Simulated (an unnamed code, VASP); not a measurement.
SnTe in VASP and in the unnamed code

File INCAR:

```
PREC = Accurate
ENCUT = 500
EDIFF = 1E-7
ISMEAR = 0
SIGMA = 0.01
LREAL = F
LASPH = T
NELM = 120
ALGO = Normal
ISIF = 3
LWAVE = F
LCHARG = F
GGA = CA
IBRION = 2
NSW = 100
EDIFFG = -0.002
GGA_COMPAT = F
NELMIN = 4
```

The input KPOINTS:

```
Automatic mesh
0
Gamma
  8 8 8
```

The input POSCAR:

```
SnTe
1.0
    0.0000000000      3.1180027078      3.1180027078
    3.1180027078      0.0000000000      3.1180027078
    3.1180027078      3.1180027078      0.0000000000
Sn Te
1 1
Direct
    0.0000000000      0.0000000000      0.0000000000
    0.5000000000      0.5000000000      0.5000000000
```

Input for the unnamed code:

```yaml
crystal:
  lattice:
    - [0.0, 3.1180027078, 3.1180027078]
    - [3.1180027078, 0.0, 3.1180027078]
    - [3.1180027078, 3.1180027078, 0.0]
  atoms:
    - { symbol: Sn, position: [0.0, 0.0, 0.0] }
    - { symbol: Te, position: [0.5, 0.5, 0.5] }
basis:
  ecutwfc: 420
kpoints:
  mp_grid: { grid: [8, 8, 8] }
hamiltonian:
  xc: lda
  pseudopotentials: { kind: paw, paw: { folder: soft_1 } }
scf:
  occupations: { method: gaussian, width: 0.01 }
output:
  forces: true
  stress: true
  eigenvalues: true
relax:
  adjacent_minimum: "off"
  f_tol: 0.002
  max_steps: 80
  cell: { stress_tol: 0.02 }
```

Alike in both runs: task relaxation of cell and atoms; functional LDA; k mesh 8 × 8 × 8; occupations gaussian, width 0.01 eV; no spin polarisation.

```csv
,VASP,unnamed code
version,VASP 6.6.1,unnamed code
potentials or method,"VASP PAW LDA potentials, release 64 (Sn_d, Te)","scalar-relativistic, plane waves, PAW"
plane-wave cutoff (eV),500,420
valence electrons in the cell,20,30
```

```csv
,VASP,unnamed code,unnamed code less VASP
"gap on the k mesh at the Fermi level, each at its own relaxed structure (eV)",0.21,0.20,-0.008
relaxed volume (Å³/atom),30.36,30.31,-0.044
relaxed length of the cell vector where the two differ most in proportion (Å),4.412,4.410,-0.0022
```

The unnamed code warns that its potentials were made for another functional, while VASP's fit it. LDA's correlation is that of Perdew and Zunger in VASP and of Perdew and Wang (1992) in the unnamed code. VASP's potentials hold 20 valence electrons a cell and the unnamed code's 30, so a difference there can come from the potentials and not from the codes.

Neither program's run includes spin-orbit coupling.

Run times:

- unnamed code: 1.2 s of wall time on 4 threads of an Intel Xeon 6975P-C (Granite Rapids), started by `dft run input.yaml --threads 4 --pin off --max-ram 10240MiB --backend cpu --events-out ev --progress --plain --runs-dir out`.

Each time is that of a single run on a host shared with other jobs, which can slow it. The unnamed code's time covers its whole relaxation, of 2 steps. The unnamed code was a development build. These times show the scale of the cost.
